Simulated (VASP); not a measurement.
BiO4: relaxation of cell and atoms with PBE

Crystal: BiO4.

```xyz
5
Lattice="-1.9073 1.9073 4.6836 1.9073 -1.9073 4.6836 1.9073 1.9073 -4.6836" Properties=species:S:1:pos:R:3 pbc="T T T"
Bi    0.0000    0.0000    0.0000
O     1.9073    0.0000    2.3418
O     0.0000    1.9073    2.3418
O     0.0000    0.0000    3.6038
O     0.0000    0.0000    5.7634
```

The cell was generated, and may not be a known phase.

```
Program                : VASP 6.6.1
Task                   : relaxation of cell and atoms
Functional             : PBE
Potentials or basis    : VASP PAW PBE potentials, release 64 (Bi_d, O)
Cutoff                 : 600 eV
k mesh                 : 6 × 6 × 6
Occupations            : gaussian, width 0.1 eV
Spin                   : no spin polarisation
Dipole correction      : no
Further INCAR settings : ALGO = Normal; EDIFF = 1e-06; IBRION = 2; EDIFFG = -0.04; NSW = 90; ISIF = 3
```

```yaml
Relaxed_volume: 11.69 Å³/atom
Relaxed_cell: a = 4.377 Å, b = 4.377 Å, c = 4.377 Å, α = 120.91°, β = 120.91°, γ = 88.43°
Space_group_after_relaxing_to_0.1_Å: I4/mmm (No. 139)
Pressure_after_relaxing: -0.2 GPa
Largest_force_after_relaxing: 0.029 eV/Å
Band_gap_on_the_k_mesh: zero (an odd number of electrons rules out a gap without spin polarisation)
```

Forces on the atoms (eV/Å):
```
Bi   0.000  0.000  0.000
O    0.000  0.000  0.000
O    0.000  0.000  0.000
O    0.000  0.000  0.029
O    0.000  0.000 -0.029
```

Stress tensor (GPa, compression positive):
```
-0.28  0.00  0.00
 0.00 -0.28  0.00
 0.00  0.00  0.08
```

Final structure:
```yaml
crystal:
  lattice:
    - [-2.15851, 2.15851, 3.13722]
    - [2.15851, -2.15851, 3.13722]
    - [2.15851, 2.15851, -3.13722]
  atoms:
    - { symbol: Bi, position: [0.00000, 0.00000, 0.00000] }
    - { symbol: O, position: [0.25000, 0.75000, 0.50000] }
    - { symbol: O, position: [0.75000, 0.25000, 0.50000] }
    - { symbol: O, position: [0.40181, 0.40181, 0.00000] }
    - { symbol: O, position: [0.59819, 0.59819, 0.00000] }
```

Levels at points of the mesh, in eV from the Fermi level:
```
           k point  band 15  band 16  band 17  band 18  band 19  band 20  band 21  band 22  band 23
(0.00, 0.00, 0.00)    -3.90    -2.48    -2.12    -1.70    -1.70     0.93     0.93     3.22     3.36
(0.50, 0.00, 0.00)    -3.25    -2.08    -1.60    -1.32    -0.58    -0.53     0.17     3.65     3.79
(0.50, 0.50, 0.00)    -3.12    -2.07    -1.09    -0.99    -0.91    -0.90     0.17     2.32     4.12
(0.50, 0.50, 0.50)    -2.55    -2.24    -2.24    -1.06    -0.71     0.49     0.49     2.26     4.73
```

Wall time 21 min on 1 thread of Intel(R) Xeon(R) 6975P-C (Granite Rapids), on a shared host, peak memory 0.39 GiB.

Caveat: a cell axis changed by over 15 % at a fixed basis, so the end point is rough; spin-orbit coupling is left out, which moves the levels of the heavy elements; an odd number of electrons without spin polarisation forces a metal; a magnetic or distorted state may lie lower.
